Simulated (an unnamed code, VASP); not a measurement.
# Two plane-wave programs on GaSb

The input INCAR:

```
ALGO     = Normal         # electronic algorithm
EDIFF    = 1E-6           # SCF threshold, eV
ENCUT    = 520            # plane-wave cutoff, eV
GGA      = PS             # functional
ISIF     = 2              # what is computed and relaxed
ISMEAR   = 0              # smearing method
LASPH    = True           # aspherical terms in the spheres
LCHARG   = False          # write CHGCAR
LREAL    = False          # projectors in reciprocal space
LWAVE    = False          # write WAVECAR
NBANDS   = 16             # bands
NELM     = 60             # most SCF steps
PREC     = Accurate       # precision mode
SIGMA    = 0.02           # smearing width, eV
```

File KPOINTS:

```
k-points
0
Gamma
  3 3 3
```

The input POSCAR:

```
GaSb
1.0
   -0.0043400000      3.0685300000      3.0725500000
    3.0814400000      0.0152100000      3.0530000000
    3.0687600000      3.0363000000      0.0278900000
Ga Sb
1 1
Direct
    0.9990218203      0.0026102404      0.9963079533
    0.2385500000      0.2593200000      0.2509600000
```

Input for the unnamed code:

```yaml
crystal:
  lattice:
    - [-0.00434, 3.06853, 3.07255]
    - [3.08144, 0.01521, 3.053]
    - [3.06876, 3.0363, 0.02789]
  atoms:
    - { symbol: Ga, position: [0.9990218202869187, 0.002610240438777193, 0.9963079533109073] }
    - { symbol: Sb, position: [0.23855, 0.25932, 0.25096] }
basis:
  ecutwfc: 540.0
  xc_grid: 2
kpoints:
  mp_grid:
    grid: [3, 3, 3]
hamiltonian:
  xc: pbesol
scf:
  convergence:
    dr2_threshold: 1.0e-09
  occupations:
    method: gaussian
    width: 0.02
output:
  forces: true
  stress: true
```

Alike in both runs: task single point; functional PBEsol; k mesh 3 × 3 × 3; occupations gaussian, width 0.02 eV; no spin polarisation.

|  | VASP | unnamed code |
| --- | --- | --- |
| version | VASP 6.6.1 | unnamed code |
| potentials or method | VASP PAW PBE potentials, release 64 (Ga_d, Sb), cutoff 520 eV | plane waves, PAW |
| valence electrons in the cell | 18 | 28 |

|  | VASP | unnamed code | unnamed code less VASP |
| --- | --- | --- | --- |
| pressure (GPa) | 2.4 | 2.3 | -0.12 |
| traceless stress, the component that is largest in VASP (GPa) | -1.57 | -1.55 | +0.011 |
| rms of the force components (eV/Å) | 0.133 | 0.130 | -0.0022 |

VASP's potentials were made for PBE, not for PBEsol. Atom by atom the forces differ by 0.003 eV/Å (rms over components). The functional is the same, so the differences come from potentials, cutoffs and numerics. VASP's potentials hold 18 valence electrons a cell and the unnamed code's 28, so a difference there can come from the potentials and not from the codes. The unnamed code's warnings: stress scf threshold loose.

The k mesh is coarse, so the values compare programs but aren't converged. Spin-orbit coupling is off throughout.
